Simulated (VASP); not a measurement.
# Hf (P6_3/mmc) in VASP: single point with HSE06

Aim: the single point of Hf with HSE06.

Everything below comes from runs of VASP 6.6.1. Logs are shortened: lines on timing, memory, paths and dates and some standing lists are left out, and cuts for length are marked.

## 1. The cell of the first run

The structure is hexagonal, space group P6_3/mmc (No. 194). Conventional cell: a = 3.212 Å, b = 3.212 Å, c = 5.059 Å, α = 90.00°, β = 90.00°, γ = 120.00°. Within 4.1 Å of Hf (site symmetry -6m2) lie 12 Hf at 3.14 to 3.21 Å.

## 2. Single point, HSE06

POSCAR

```
Hf
1.0
    3.2119539252      0.0000000000      0.0000000000
   -1.6059769626      2.7816336950      0.0000000000
    0.0000000000      0.0000000000      5.0593617615
Hf
2
Direct
    0.3333333333      0.6666666667      0.7500000000
    0.6666666667      0.3333333333      0.2500000000
```

INCAR.step1

```
SYSTEM = Hf
  PREC = Accurate
  ENCUT = 520
  EDIFF = 1E-5
  ISMEAR = 0
  SIGMA = 0.05
  LREAL = .FALSE.
  LASPH = .TRUE.
  NELM = 80
  ALGO = Normal
  ISIF = 2
  LWAVE = .TRUE.
  LCHARG = .FALSE.
  GGA = PE
  NBANDS = 17
  KPAR = 2
```

INCAR.step2

```
SYSTEM = Hf
  PREC = Accurate
  ENCUT = 520
  EDIFF = 1E-6
  ISMEAR = 0
  SIGMA = 0.05
  LREAL = .FALSE.
  LASPH = .TRUE.
  NELM = 80
  ALGO = Normal
  ISIF = 2
  LWAVE = .FALSE.
  LCHARG = .FALSE.
  GGA = PE
  LHFCALC = .TRUE.
  HFSCREEN = 0.2079
  PRECFOCK = Normal
  ISTART = 1
  NBANDS = 17
  KPAR = 2
```

KPOINTS

```
regular mesh
0
G
  8 8 4
  0 0 0
```

Potentials or basis: VASP PAW PBE potentials, release 64 (Hf_pv).

On the command line:

```console
cat potpaw_PBE.64/Hf_pv/POTCAR > POTCAR
cp INCAR.step1 INCAR
mpirun -np 2 vasp_std > vasp.out
cp INCAR.step2 INCAR
mpirun -np 2 vasp_std > vasp.out
```

OUTCAR:

```text
SYSTEM = Hf
   PREC = Accurate
   ENCUT = 520
   EDIFF = 1E-6
   ISMEAR = 0
   LREAL = .FALSE.
   LASPH = .TRUE.
   NELM = 80
   ISIF = 2
   GGA = PE
   LHFCALC = .TRUE.
   HFSCREEN = 0.2079
   PRECFOCK = Normal
   ISTART = 1

 ion  position               nearest neighbor table
   1  0.333  0.667  0.750-   2 3.14   2 3.14   2 3.14   2 3.14   2 3.14   2 3.14
   2  0.667  0.333  0.250-   1 3.14   1 3.14   1 3.14   1 3.14   1 3.14   1 3.14

  LATTYP: Found a hexagonal cell.
 ALAT       =     3.2119539252
 C/A-ratio  =     1.5751663565

  Lattice vectors:

 A1 = (   3.2119539252,   0.0000000000,   0.0000000000)
 A2 = (  -1.6059769626,   2.7816336950,   0.0000000000)
 A3 = (   0.0000000000,   0.0000000000,   5.0593617615)

Analysis of symmetry for initial positions (statically):
=====================================================================
 Subroutine PRICEL returns:
 Original cell was already a primitive cell.

 Routine SETGRP: Setting up the symmetry group for a
 hexagonal supercell.

 Subroutine GETGRP returns: Found 24 space group operations
 (whereof 12 operations were pure point group operations)
 out of a pool of 24 trial point group operations.

The static configuration has the point symmetry D_3d.
 The point group associated with its full space group is D_6h.

Analysis of symmetry for dynamics (positions and initial velocities):
=====================================================================
 Subroutine PRICEL returns:
 Original cell was already a primitive cell.

 Routine SETGRP: Setting up the symmetry group for a
 hexagonal supercell.

 Subroutine GETGRP returns: Found 24 space group operations
 (whereof 12 operations were pure point group operations)
 out of a pool of 24 trial point group operations.

The dynamic configuration has the point symmetry D_3d.
 The point group associated with its full space group is D_6h.

 Subroutine INISYM returns: Found 24 space group operations
 (whereof 12 operations are pure point group operations),
 and found     1 'primitive' translations

----------------------------------------------------------------------------------------

                                     Primitive cell

  volume of cell :      45.2028

  direct lattice vectors                    reciprocal lattice vectors
     3.211953925  0.000000000  0.000000000     0.311336969  0.179750483  0.000000000
    -1.605976963  2.781633695  0.000000000     0.000000000  0.359500966  0.000000000
     0.000000000  0.000000000  5.059361761     0.000000000  0.000000000  0.197653389

  length of vectors
     3.211953925  3.211953925  5.059361761     0.359500966  0.359500966  0.197653389

  position of ions in fractional coordinates (direct lattice)
     0.333333333  0.666666667  0.750000000
     0.666666667  0.333333333  0.250000000

  ion indices of the primitive-cell ions
   primitive index   ion index
                 1           1
                 2           2

----------------------------------------------------------------------------------------

 KPOINTS: regular mesh

Automatic generation of k-mesh.
 Grid dimensions read from file:
 generate k-points for:    8    8    4

 Generating k-lattice:

  Cartesian coordinates                     Fractional coordinates (reciprocal lattice)
     0.038917121  0.022468810  0.000000000     0.125000000 -0.000000000  0.000000000
     0.000000000  0.044937621  0.000000000     0.000000000  0.125000000  0.000000000
     0.000000000  0.000000000  0.049413347     0.000000000  0.000000000  0.250000000

  Length of vectors
     0.044937621  0.044937621  0.049413347

  Shift w.r.t. Gamma in fractional coordinates (k-lattice)
     0.000000000  0.000000000  0.000000000

 Subroutine IBZKPT returns following result:
 ===========================================

 Found     30 irreducible k-points:

 Following reciprocal coordinates:
            Coordinates               Weight
  0.000000  0.000000  0.000000      1.000000
  0.125000  0.000000  0.000000      6.000000
  0.250000  0.000000  0.000000      6.000000
  0.375000  0.000000  0.000000      6.000000
  0.500000  0.000000  0.000000      3.000000
  0.125000  0.125000  0.000000      6.000000
[... 16 lines left out ...]
  0.250000  0.000000  0.500000      6.000000
  0.375000  0.000000  0.500000      6.000000
 [... further k-points ...]
   k-points           NKPTS =     30   k-points in BZ     NKDIM =    256   number of bands    NBANDS=     17
   number of dos      NEDOS =    301   number of ions     NIONS =      2
   total plane-waves  NPLWV =  23040
   dimension x,y,z NGX =    24 NGY =   24 NGZ =   40
   dimension x,y,z NGXF=    48 NGYF=   48 NGZF=   80
   ions per type =               2
   NGX,Y,Z   is equivalent  to a cutoff of  12.42, 12.42, 13.14 a.u.
   NGXF,Y,Z  is equivalent  to a cutoff of  24.84, 24.84, 26.29 a.u.
 SYSTEM =  Hf
   PREC   = accura    normal or accurate (medium, high low for compatibility)
   ISTART =      1    job   : 0-new  1-cont  2-samecut
   ICHARG =      0    charge: 1-file 2-atom 10-const
   ISPIN  =      1    spin polarized calculation?
   LNONCOLLINEAR =      F non collinear calculations
   LSORBIT =      F    spin-orbit coupling
   LASPH  =      T    aspherical Exc in radial PAW
   ENCUT  =  520.0 eV  38.22 Ry    6.18 a.u.   5.97  5.97  9.41*2*pi/ulx,y,z
   NELM   =     80;   NELMIN=  2; NELMDL=  0     # of ELM steps
   EDIFF  = 0.1E-05   stopping-criterion for ELM
   LREAL  =      F    real-space projection
   EDIFFG = 0.1E-04   stopping-criterion for IOM
   NSW    =      0    number of steps for IOM
   IBRION =     -1    ionic relax: 0-MD 1-quasi-New 2-CG
   NFREE  =      0    steps in history (QN), initial steepest desc. (CG)
   ISIF   =      2    stress and relaxation
   ISYM   =      3    0-nonsym 1-usesym 2-fastsym
   POTIM  = 0.5000    time-step for ionic-motion
   TEBEG  =    0.0;   TEEND  =   0.0 temperature during run
   PSTRESS=    0.0 pullay stress
   NELECT =      20.0000    total number of electrons
   NUPDOWN=      -1.0000    fix difference up-down
   EMIN   =  10.00;   EMAX   =-10.00  energy-range for DOS
   EFERMI =   0.00;   METHOD = LEGACY
   ISMEAR =     0;   SIGMA  =   0.05  broadening in eV -4-tet -1-fermi 0-gaus
   EFERMI_NEDOS =   21; number of points for ismear=-14 and -15
   IALGO  =     38    algorithm
   IMIX   =      1    mixing-type and parameters
     AMIX     =   0.40;   BMIX     =  1.00
     AMIX_MAG =   1.60;   BMIX_MAG =  1.00
  volume/ion in A,a.u.               =      22.60       152.52
  Fermi-wavevector in a.u.,A,eV,Ry     =   1.247469  2.357375 21.173107  1.556179
  Thomas-Fermi vector in A             =   2.381600
   LORBIT       =      0    0 simple, 1 ext, 2 COOP (PROOUT), +10 PAW based schemes
   GGA     = PE    functional components
   LHFCALC =     T    Hartree Fock is set to
   PRECFOCK=normal    Normal, Fast or Accurate (Low or Medium for compatibility)
   ENCUT4O =  -1.0   cutoff for four orbital integrals eV
   NKREDX  =     1    reduce k-point grid by
   NKREDY  =     1    reduce k-point grid by
   NKREDZ  =     1    reduce k-point grid by
   AEXX    =    0.2500 exact exchange contribution
   HFSCREEN=    0.2079 screening length (either q_TF or 0.3 A-1)
   HFSCREENC=   0.2079 screening length for correlation (either q_TF or 0.3 A-1)
   ENCUTFOCK=  -1.0 apply spherical cutoff to Coloumb kernel
   IVDW    =     0    specifies the selected vdW correction
   LEPSILON=     F    determine dielectric tensor
   LRPA    =     F    only Hartree local field effects (RPA)
 non-spin polarized calculation
 Gauss-broadening in eV      SIGMA  =   0.05
  energy-cutoff  :      520.00
  volume of cell :       45.20
 maximum number of plane-waves:      1233
 NGX is ok and might be reduce to    24

 number of electron      20.0000005 magnetization

 Free energy of the ion-electron system (eV)
  ---------------------------------------------------
  ext. energy  EPLUGINS =         0.00000000
  ---------------------------------------------------
  free energy    TOTEN  =       -22.56052826 eV

  energy without entropy =      -22.56052823  energy(sigma->0) =      -22.56052824

 E-fermi :   4.8508     XC(G=0):  -9.2471

 val. band max:        4.6795078470   @ k =   0.2500   0.2500   0.5000
 cond. band min:       5.0224429533   @ k =   0.3750   0.2500   0.2500
 fundamental gap:      0.3429351063
 Fermi energy:         4.8507592113

 k-point     1 :       0.0000    0.0000    0.0000
  band No.  band energies     occupation
      1     -28.7299      2.00000
      2     -27.9169      2.00000
      3     -27.9169      2.00000
      4     -27.7838      2.00000
      5     -27.7838      2.00000
      6     -27.7838      2.00000
[... 9 lines left out ...]
     16       8.0701      0.00000
     17      10.8222      0.00000

 k-point     2 :       0.1250    0.0000    0.0000
  band No.  band energies     occupation
      1     -28.6843      2.00000
      2     -28.0059      2.00000
      3     -27.9448      2.00000
      4     -27.8784      2.00000
      5     -27.8032      2.00000
      6     -27.7946      2.00000
[... 9 lines left out ...]
     16       7.7764      0.00000
     17      11.1828      0.00000

 k-point     3 :       0.2500    0.0000    0.0000
  band No.  band energies     occupation
      1     -28.5621      2.00000
      2     -28.2254      2.00000
      3     -28.0915      2.00000
      4     -28.0087      2.00000
      5     -27.8620      2.00000
      6     -27.8240      2.00000
[... 9 lines left out ...]
     16       8.9898      0.00000
     17      11.7154      0.00000

 k-point     4 :       0.3750    0.0000    0.0000
  band No.  band energies     occupation
      1     -28.4482      2.00000
      2     -28.4068      2.00000
      3     -28.2866      2.00000
      4     -28.0690      2.00000
      5     -27.9535      2.00000
      6     -27.8560      2.00000
[... 9 lines left out ...]
     16      10.6416      0.00000
     17      12.0162      0.00000
[... 343 lines left out ...]
      1     -28.2952      2.00000
      2     -28.2952      2.00000
      3     -27.9047      2.00000
      4     -27.9047      2.00000
      5     -27.8701      2.00000
      6     -27.8701      2.00000
[... 9 lines left out ...]
     16      10.2395      0.00000
     17      10.3525      0.00000

 k-point    23 :       0.2500    0.0000    0.5000
  band No.  band energies     occupation
      1     -28.3936      2.00000
      2     -28.3936      2.00000
      3     -27.9820      2.00000
      4     -27.9820      2.00000
      5     -27.9172      2.00000
      6     -27.9172      2.00000
[... 9 lines left out ...]
     16      10.2325      0.00000
     17      10.4942      0.00000

 k-point    24 :       0.3750    0.0000    0.5000
  band No.  band energies     occupation
      1     -28.5443      2.00000
      2     -28.5443      2.00000
      3     -28.0003      2.00000
      4     -28.0003      2.00000
      5     -27.9639      2.00000
      6     -27.9639      2.00000
[... 9 lines left out ...]
     16      10.8882      0.00000
     17      10.9746      0.00000

 [... further k-points ...]
[... 5 lines left out ...]
  --------------------------------------------------------------------------------------
  -------------------------------------------------------------------------------------
  Total       -0.4847227     -0.4847227     -0.5167259     -0.0000000      0.0000000      0.0000000
  in kB      -17.1806236    -17.1806236    -18.3149524     -0.0000000      0.0000000      0.0000000
  external PRESSURE =     -17.5587332 kB  Pullay stress =       0.0000000 kB

 VOLUME and BASIS-vectors are now :
 -----------------------------------------------------------------------------
  energy-cutoff  :      520.00
  volume of cell :       45.20
      direct lattice vectors                 reciprocal lattice vectors
     3.211953925  0.000000000  0.000000000     0.311336969  0.179750483  0.000000000
    -1.605976963  2.781633695  0.000000000     0.000000000  0.359500966  0.000000000
     0.000000000  0.000000000  5.059361761     0.000000000  0.000000000  0.197653389

 POSITION                                       TOTAL-FORCE (eV/Angst)
 -----------------------------------------------------------------------------------
     -0.00000      1.85442      3.79452        -0.000000      0.000000      0.000000
      1.60598      0.92721      1.26484         0.000000      0.000000      0.000000
 -----------------------------------------------------------------------------------
    total drift:                               -0.000000      0.000000      0.000000

  FREE ENERGIE OF THE ION-ELECTRON SYSTEM (eV)
  ---------------------------------------------------
  free  energy   TOTEN  =       -22.5605282559 eV

  energy  without entropy=      -22.5605282294  energy(sigma->0) =      -22.56052824
```

Run time: 56 min. Hardware: 2 MPI ranks of Intel Xeon Platinum 8259CL at 2.50GHz (Skylake/Cascade Lake), shared host; peak memory 0.29 GiB.

What came out:

```yaml
Free_energy: -22.5605 eV
Pressure: -1.8 GPa
Band_gap_on_the_k_mesh: zero (bands 10 and 11 overlap by 2.17 eV)
```

Stress tensor (GPa, compression positive):
```
-1.72  0.00  0.00
 0.00 -1.72  0.00
 0.00  0.00 -1.83
```

Caveat: the PAW data sets were made with another functional, which shifts forces and pressure a little; spin-orbit coupling is left out, which moves the levels of the heavy elements.

The gap in the log of VASP goes by the Fermi energy; the results here count the filled bands.